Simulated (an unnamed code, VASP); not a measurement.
**Bi in VASP and in the unnamed code**

File INCAR:

```
SYSTEM = Bi
PREC     = Accurate       ! precision mode
ENCUT    = 520            ! plane-wave cutoff, eV
EDIFF    = 1E-6           ! SCF threshold, eV
ISMEAR   = -1             ! smearing method
SIGMA    = 0.03           ! smearing width, eV
LREAL    = .False.        ! projectors in reciprocal space
LASPH    = .True.         ! aspherical terms in the spheres
NELM     = 100            ! most SCF steps
ALGO     = Normal         ! electronic algorithm
ISIF     = 2              ! what is computed and relaxed
LWAVE    = .False.        ! write WAVECAR
LCHARG   = .False.        ! write CHGCAR
GGA      = PE             ! functional
NBANDS   = 22             ! bands
```

File KPOINTS:

```
Automatic mesh
0
Gamma
  9 9 3
  0 0 0
```

Contents of POSCAR:

```
Bi
1.0
    4.4936102967      0.0000000000      0.0000000000
   -2.2468051484      3.8915806717      0.0000000000
    0.0000000000      0.0000000000     11.8290000000
Bi
2
Direct
    0.3333333333      0.6666666667      0.2500000000
    0.6666666667      0.3333333333      0.7500000000
```

Input for the unnamed code:

```yaml
crystal:
  lattice:
    - [4.4936102967, 0.0, 0.0]
    - [-2.2468051484, 3.8915806717, 0.0]
    - [0.0, 0.0, 11.829]
  atoms:
    - { symbol: Bi, position: [0.3333333333, 0.6666666667, 0.25] }
    - { symbol: Bi, position: [0.6666666667, 0.3333333333, 0.75] }
kpoints:
  mp_grid: { grid: [9, 9, 3] }
  band_path:
    path:
      - [0.0, 0.0, 0.0]
      - [0.5, 0.0, 0.0]
      - [0.3333333333, 0.3333333333, 0.0]
      - [0.0, 0.0, 0.0]
      - [0.0, 0.0, 0.5]
      - [0.5, 0.0, 0.5]
      - [0.3333333333, 0.3333333333, 0.5]
      - [0.0, 0.0, 0.5]
      - [0.5, 0.0, 0.5]
    npoints: 5
scf:
  occupations: { method: fermi_dirac, width: 0.03 }
hamiltonian:
  xc: pbe
  pseudopotentials: { kind: all_electron, lapw: { basis_error: 0.0005 } }
output:
  forces: true
  stress: true
  eigenvalues: true
```

Change from the starting cell: equal xx and yy strain of -1 %.

Alike in both runs: task single point; functional PBE; k mesh 9 × 9 × 3; occupations fermi-dirac, width 0.03 eV; no spin polarisation.

|  | VASP | unnamed code |
| --- | --- | --- |
| version | VASP 6.6.1 | unnamed code |
| potentials or method | VASP PAW PBE potentials, release 64 (Bi_d), cutoff 520 eV | all-electron LAPW, scalar-relativistic |

```tsv
	VASP	unnamed code	unnamed code less VASP
pressure (GPa)	-3.4	-3.4	+0.03
traceless stress, the component that is largest in VASP (GPa)	3.08	3.08	-0.001
```

The unnamed code ran all-electron here, and VASP with PAW potentials.

Spin-orbit coupling is off throughout.

Cost of the runs:

|  | VASP | unnamed code |
| --- | --- | --- |
| wall time | not given | 6.6 s |
| run on | 1 core | 1 thread |
| processor | Intel Xeon Platinum 8488C (Sapphire Rapids) | Intel Xeon Platinum 8488C (Sapphire Rapids) |
| launch command | `mpirun -np 1 vasp_std > vasp.out` | `dft run input.yaml --threads 1 --pin off --max-ram 3072MiB --backend cpu --events-out ev --progress --plain --runs-dir out` |

Each run was timed once on a host shared with other jobs, which can slow it. A time includes anything else that the run computed. The unnamed code was a development build.
